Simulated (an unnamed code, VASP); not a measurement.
**Two plane-wave programs on Al3Si**

Contents of POSCAR:

```
Al3Si
1.0
    4.7347330000      0.0000000000      0.0000000000
    0.0000000000      4.7347330000      0.0000000000
    0.0000000000      0.0000000000      4.7347330000
Al Si
6 2
Direct
    0.2500000000      0.0000000000      0.5000000000
    0.5000000000      0.7500000000      0.0000000000
    0.7500000000      0.0000000000      0.5000000000
    0.5000000000      0.2500000000      0.0000000000
    0.0000000000      0.5000000000      0.7500000000
    0.0000000000      0.5000000000      0.2500000000
    0.0000000000      0.0000000000      0.0000000000
    0.5000000000      0.5000000000      0.5000000000
```

Contents of INCAR.step1:

```
  ALGO = Normal
  EDIFF = 1E-5
  ENCUT = 550
  GGA = PE
  GGA_COMPAT = False
  ISMEAR = -1
  LASPH = True
  LCHARG = False
  LREAL = False
  LWAVE = True
  NBANDS = 23
  NELM = 120
  PREC = Accurate
  SIGMA = 0.0546
```

INCAR.step2

```
  ALGO = Normal
  EDIFF = 1E-6
  ENCUT = 550
  GGA_COMPAT = False
  ISIF = 2
  ISMEAR = -1
  ISTART = 1
  IVDW = 12
  LASPH = True
  LCHARG = True
  LELF = True
  LMIXTAU = True
  LREAL = False
  LVHAR = True
  LWAVE = False
  METAGGA = R2SCAN
  NBANDS = 23
  NELM = 120
  PREC = Accurate
  SIGMA = 0.0546
  VDW_A1 = 0.49484001
  VDW_A2 = 5.73083694
  VDW_S6 = 1.0
  VDW_S8 = 0.78981345
```

KPOINTS

```
k-points
0
Gamma
  4 4 4
```

Input for the unnamed code:

```yaml
crystal:
  lattice:
    - [4.734733, 0.0, 0.0]
    - [0.0, 4.734733, 0.0]
    - [0.0, 0.0, 4.734733]
  atoms:
    - { symbol: Al, position: [0.25, 0.0, 0.5] }
    - { symbol: Al, position: [0.5, 0.75, 0.0] }
    - { symbol: Al, position: [0.75, 0.0, 0.5] }
    - { symbol: Al, position: [0.5, 0.25, 0.0] }
    - { symbol: Al, position: [0.0, 0.5, 0.75] }
    - { symbol: Al, position: [0.0, 0.5, 0.25] }
    - { symbol: Si, position: [0.0, 0.0, 0.0] }
    - { symbol: Si, position: [0.5, 0.5, 0.5] }
  symmetry: { tolerance: 0.0003 }
kpoints:
  mp_grid: { grid: [4, 4, 4], shift: [0, 0, 0] }
magnetization:
  spin_polarized: false
scf:
  occupations: { method: fermi_dirac, width: 0.0546 }
  initial_density: { chi_scale: 0.0 }
hamiltonian:
  pseudopotentials: { kind: paw }
  xc: r2scan
  dispersion: d3bj
basis:
  ecutwfc: 500
output:
  forces: true
  stress: true
  eigenvalues: true
```

Alike in both runs: task single point; functional r2SCAN; dispersion D3(BJ); k mesh 4 × 4 × 4; occupations fermi-dirac, width 0.0546 eV; no spin polarisation.

|  | VASP | unnamed code |
| --- | --- | --- |
| version | VASP 6.6.1 | unnamed code |
| potentials or method | VASP PAW PBE potentials, release 64 (Al, Si) | PAW plane waves |
| plane-wave cutoff (eV) | 550 | 500 |
| valence electrons in the cell | 26 | 26 |

```tsv
	VASP	unnamed code	unnamed code less VASP
gap on the k mesh at the Fermi level (eV)	none	none	-
pressure (GPa)	16.6	17.1	+0.44
```

VASP's potentials were made for PBE, not for r2SCAN. A gap of «none» marks a metal or a gap that the smearing closes. The unnamed code's warnings: dispersion damping borrowed.
